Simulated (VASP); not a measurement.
Write the native input for VASP 6.6.1 that does the following.

```yaml
Task: single point
Functional: r2SCAN
Dispersion: D3(BJ)
Potentials_or_basis: VASP PAW PBE potentials, release 64 (O, H, Zn, Cl)
Cutoff: 580 eV
k_mesh: 1 × 1 × 1
Occupations: fermi-dirac, width 0.02 eV
Spin: no spin polarisation
Dipole_correction: no
Further_INCAR_settings: LREAL = Auto; ALGO = Normal; EDIFF = 1e-06; NBANDS = 75
```

ZnH20Cl2O10:

```xyz
33
Lattice="7.1531 0.0000 0.0000 0.0000 7.1531 0.0000 0.0000 0.0000 7.1531" Properties=species:S:1:pos:R:3 pbc="T T T"
O     1.8271    3.3824    3.2948
O     3.9533    1.7451    4.4021
O     1.0810    0.6258    6.6829
O     3.1059    2.6236   -0.2163
O     1.7742    7.0299    4.2537
O     0.0260    5.6379    0.8034
O     3.5667    5.0886    5.4397
O     5.4718    6.7999    6.4020
O     6.5377    1.9964    3.7675
O     5.0414    3.3079    1.6711
H     2.6540    2.9067    3.5198
H     1.9066    3.3678    2.3102
H     4.8787    1.8473    4.7245
H     4.0568    1.2892    3.5252
H     1.3263    0.2133    5.7728
H     0.4570    1.3679    6.6112
H     3.1946    2.1931   -1.1077
H     2.8105    1.8976    0.2956
H     2.6680    7.3777    4.3446
H     1.9996    6.0634    4.2614
H     0.8746    6.0731    0.8232
H    -0.3572    5.9378   -0.0511
H     3.2767    4.2889    5.8834
H     4.2141    4.7684    4.7505
H     5.8984    6.9454    5.5374
H     4.7233    6.1856    6.1418
H     7.4444    2.4095    3.6429
H     6.0772    2.5772    3.1554
H     5.6793    3.9201    1.2940
H     4.4948    2.9039    0.9496
Zn    5.8231   -0.6774    2.0243
Cl    3.8044    7.2385    1.7566
Cl    6.3084    5.3644    3.8429
```

One way to write it, as run:

POSCAR

```
ZnH20Cl2O10
1.0
    7.1530900000      0.0000000000      0.0000000000
    0.0000000000      7.1530900000      0.0000000000
    0.0000000000      0.0000000000      7.1530900000
O H Zn Cl
10 20 1 2
Direct
    0.2554280737      0.4728585828      0.4606121271
    0.5526702446      0.2439644965      0.6154123603
    0.1511235005      0.0874866666      0.9342675683
    0.4342039594      0.3667785530     -0.0302386801
    0.2480326684      0.9827780721      0.5946660814
    0.0036347928      0.7881768578      0.1123150974
    0.4986236717      0.7113848700      0.7604685528
    0.7649561239      0.9506241359      0.8949978261
    0.9139686485      0.2790961668      0.5266954561
    0.7047863231      0.4624435034      0.2336193170
    0.3710284646      0.4063558546      0.4920670647
    0.2665421517      0.4708175068      0.3229653199
    0.6820409082      0.2582520281      0.6604837909
    0.5671395159      0.1802298028      0.4928219832
    0.1854163725      0.0298192809      0.8070358405
    0.0638884734      0.1912320410      0.9242439281
    0.4466041948      0.3065947723     -0.1548561531
    0.3929071213      0.2652839542      0.0413247981
    0.3729856607      1.0314004158      0.6073738762
    0.2795435259      0.8476616399      0.5957425392
    0.1222688377      0.8490176972      0.1150831319
   -0.0499364610      0.8301027947     -0.0071437658
    0.4580817521      0.5995870316      0.8224976898
    0.5891300123      0.6666209988      0.6641185837
    0.8245946857      0.9709649955      0.7741269857
    0.6603160313      0.8647451661      0.8586219382
    1.0407250573      0.3368474324      0.5092764106
    0.8495908761      0.3602918459      0.4411240457
    0.7939645664      0.5480288938      0.1809008415
    0.6283717946      0.4059644154      0.1327538169
    0.8140677665     -0.0947003323      0.2829965791
    0.5318540659      1.0119402943      0.2455721933
    0.8819125720      0.7499416336      0.5372363552
```

INCAR.step1

```
PREC = Accurate ; ENCUT = 580
ISMEAR = -1 ; SIGMA = 0.02
LREAL = Auto ; LASPH = T
NELM = 120 ; NBANDS = 75
GGA = PE ; ALGO = Normal
EDIFF = 1E-5 ; LWAVE = T
LCHARG = F ; GGA_COMPAT = F
```

INCAR.step2

```
PREC = Accurate ; ENCUT = 580
EDIFF = 1E-6 ; ISMEAR = -1
SIGMA = 0.02 ; LREAL = Auto
LASPH = T ; NELM = 120
ALGO = Normal ; ISIF = 2
LWAVE = F ; LCHARG = T
METAGGA = R2SCAN ; LMIXTAU = T
IVDW = 12 ; VDW_S6 = 1.0
VDW_S8 = 0.78981345 ; VDW_A1 = 0.49484001
VDW_A2 = 5.73083694 ; LELF = T
LVHAR = T ; NBANDS = 75
ISTART = 1 ; GGA_COMPAT = F
```

KPOINTS

```
regular mesh
0
Gamma
  1 1 1
```

Potentials or basis: VASP PAW PBE potentials, release 64 (O, H, Zn, Cl).

Launch:

```bash
$ cat potpaw_PBE.64/O/POTCAR potpaw_PBE.64/H/POTCAR potpaw_PBE.64/Zn/POTCAR potpaw_PBE.64/Cl/POTCAR > POTCAR
$ cp INCAR.step1 INCAR
$ mpirun -np 1 vasp_gam > vasp.out
$ cp INCAR.step2 INCAR
$ mpirun -np 1 vasp_gam > vasp.out
```

It gave:

```
Pressure                   : -0.5 GPa
Largest force              : 2.255 eV/Å
Band gap on the k mesh     : 4.55 eV
Dispersion energy per atom : -0.023 eV
```

Caveat: the k points lie up to 0.88 Å⁻¹ apart; the PAW data sets were made with another functional, which shifts forces and pressure a little.

Wall time 4.5 min on 1 thread of Intel Xeon 8481C, on a shared host, peak memory 0.49 GiB.
